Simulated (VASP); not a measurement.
Runs of VASP 6.6.1 on HgTe. The structure is that of space group F-43m (No. 216), or close to it. The cells are those of the table. 

```csv
level,cell,k mesh,grid for exact exchange (PRECFOCK),share of exact exchange,screening parameter,gap on the mesh (eV),pressure (GPa)
HSE06,"a = 4.635 Å, angles 60.0°, 2 atoms",4 × 4 × 4,Normal,0.25,0.2079 1/Å,none,0.5
PBE0,"a = 4.546 Å, angles 60.0°, 2 atoms",6 × 6 × 6,Normal,0.25,-,0.54,2.8
PBE-based screened hybrid with 25 % exact exchange,"a = 4.453 Å, angles 60.0°, 2 atoms",4 × 4 × 4,Normal,0.25,0.3 1/Å,none,(a)
HSE06,"a = 4.546 Å, angles 60.0°, 2 atoms",4 × 4 × 4,Normal,0.25,0.2079 1/Å,none,3.4
r2SCAN,"a = 4.546 Å, angles 60.0°, 2 atoms",4 × 4 × 4,-,-,-,none,(c)
r2SCAN-based global hybrid with 35 % exact exchange,"a = 4.546 Å, angles 60.0°, 2 atoms",4 × 4 × 4,Normal,0.35,-,1.38,(b)
RPBE,"a = 4.546 Å, angles 60.0°, 2 atoms",4 × 4 × 4,-,-,-,none,6.8
HSE06,"a = 4.546 Å, angles 60.0°, 2 atoms",6 × 6 × 6,Normal,0.25,0.2079 1/Å,none,3.0
PBE-based screened hybrid with 25 % exact exchange,"a = 4.485 Å, angles 60.0°, 2 atoms",4 × 4 × 4,Normal,0.25,0.3 1/Å,none,6.1
r2SCAN-based global hybrid with 10 % exact exchange,"a = 4.546 Å, angles 60.0°, 2 atoms",4 × 4 × 4,Normal,0.1,-,none,3.2
```

Alike in all rows: task single point; potentials or basis VASP PAW PBE potentials, release 64 (Hg, Te); no spin polarisation; cutoff (eV) 520; smearing fermi-dirac 0.05 eV.

Fill in the values left out.

(a) 7.6; (b) 1.6; (c) 3.7.

Caveats: some runs use coarse meshes; the PAW data sets were made with another functional, which shifts forces and pressure a little; spin-orbit coupling is left out, which moves the levels of the heavy elements; semilocal functionals underestimate gaps, and a narrow one can read as zero (at least some runs).

A k mesh can miss the band edges, and the runs leave out spin-orbit coupling on Hg, Te.

A gap of «none» marks levels without a gap at the run's occupations.

Timing: 10 timed runs behind this (inputs of 2 atoms) took 12 s to 2.6 h of wall time each (median 12 min), on one MPI rank of various Intel Xeon processors. Among them: RPBE single point, 12 s; r2SCAN single point, 46 s; HSE06 single point (3 runs), 10 to 39 min each; PBE0 single point, 2.6 h. Launch command: `mpirun -np 1 vasp_std > vasp.out`. This isn't a like-for-like benchmark. The hosts were shared with other jobs.
